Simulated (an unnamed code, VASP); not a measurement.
**Two plane-wave programs on TaAlO3**

```
Ta Al O
1.0
     0.00000    3.94259    3.94259
     3.94259    0.00000    3.94259
     3.94259    3.94259    0.00000
Ta Al O
2 2 6
Direct
  0.50000 0.50000 0.50000
  0.25000 0.25000 0.25000
  0.75000 0.75000 0.75000
  0.00000 0.00000 0.00000
  0.01429 0.48571 0.48571
  0.48571 0.01429 0.01429
  0.48571 0.01429 0.48571
  0.01429 0.48571 0.01429
  0.48571 0.48571 0.01429
  0.01429 0.01429 0.48571
```

Alike in both runs: task single point; functional PBE; k mesh 4 × 4 × 4; occupations gaussian, width 0.1 eV; collinear spin.

|  | VASP | unnamed code |
| --- | --- | --- |
| version | VASP 6.6.1 | unnamed code |
| potentials or method | VASP PAW PBE potentials, release 64 (Ta_pv, Al, O) | scalar-relativistic, plane waves, PAW |
| plane-wave cutoff (eV) | 600 | 420 |
| valence electrons in the cell | 64 | 68 |

```csv
,VASP,unnamed code,unnamed code less VASP
gap on the k mesh at the Fermi level (eV),none,none,-
pressure (GPa),7.0,6.6,-0.47
rms of the force components (eV/Å),3.064,2.990,-0.0742
net moment per atom (μB),0.22,0.22,0.000
size of the moment on the site where the two differ most (μB),1.76,1.64,-0.119
```

Site moments also hang on the region over which each program counts them. Atom by atom the forces differ by 0.074 eV/Å (rms over components). A gap of «none» marks a metal or a gap that the smearing closes. VASP's potentials hold 64 valence electrons a cell and the unnamed code's 68, so a difference there can come from the potentials and not from the codes.

Neither program's run includes spin-orbit coupling.

How long it took:

|  | VASP | unnamed code |
| --- | --- | --- |
| wall time | not given | 14 s |
| run on | 1 core | 1 thread |
| processor | virtual AMD Turin | Arm Neoverse V2 |
| launch command | `mpirun -np 1 vasp_std > vasp.out` | `dft run input.yaml --threads 1 --pin off --max-ram 2560MiB --backend cpu --events-out ev --progress --plain --runs-dir out` |

Each run was timed once on a host shared with other jobs, which can slow it. A run may also have computed things that aren't shown. The unnamed code was a development build. These times show the scale of the cost.
